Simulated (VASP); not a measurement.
Input of a VASP 6.6.1 run:

The input POSCAR:

```
Fe
1.0
   -1.3650158294      1.3650158294      1.3650158294
    1.3650158294     -1.3650158294      1.3650158294
    1.3650158294      1.3650158294     -1.3650158294
Fe
1
Direct
    0.0000000000      0.0000000000      0.0000000000
```

Contents of INCAR.step1:

```
SYSTEM = Fe
PREC = Accurate ; ENCUT = 660
ISMEAR = 0 ; SIGMA = 0.6
LREAL = .False. ; LASPH = .True.
NELM = 120 ; NBANDS = 10
GGA = PE ; ALGO = Normal
EDIFF = 1E-5 ; LWAVE = .True.
LCHARG = .False. ; GGA_COMPAT = .False.
```

Contents of INCAR.step2:

```
SYSTEM = Fe
PREC = Accurate ; ENCUT = 660
EDIFF = 1E-6 ; ISMEAR = 0
SIGMA = 0.6 ; LREAL = .False.
LASPH = .True. ; NELM = 120
ALGO = Normal ; ISIF = 2
LWAVE = .False. ; LCHARG = .False.
METAGGA = R2SCAN ; LMIXTAU = .True.
NBANDS = 10 ; ISTART = 1
GGA_COMPAT = .False.
```

File KPOINTS:

```
regular mesh
0
Gamma
  16 16 16
  0 0 0
```

Potentials or basis: VASP PAW PBE potentials, release 64 (Fe).

Run with:

```console
$ cat potpaw_PBE.64/Fe/POTCAR > POTCAR
$ cp INCAR.step1 INCAR
$ mpirun -np 1 vasp_std > vasp.out
$ cp INCAR.step2 INCAR
$ mpirun -np 1 vasp_std > vasp.out
```

**Question.** Predict the pressure.

**Answer.** 4.5 GPa.

**Question.** What does it give for the band gap on the k mesh?

**Answer.** Zero (bands 4 and 5 overlap by 2.13 eV).

Caveat: the cell stands under pressure; so wide a smearing shifts energies and pressures; the PAW data sets were made with another functional, which shifts forces and pressure a little; the run has no spin polarisation. Spin polarisation is off, so any magnetic state and its effect on volume and gap are missing.

Cost: the r2SCAN single point behind this took 55 s (wall time) on one MPI rank of Intel Xeon 8481C. The host was shared, so the time is rough.
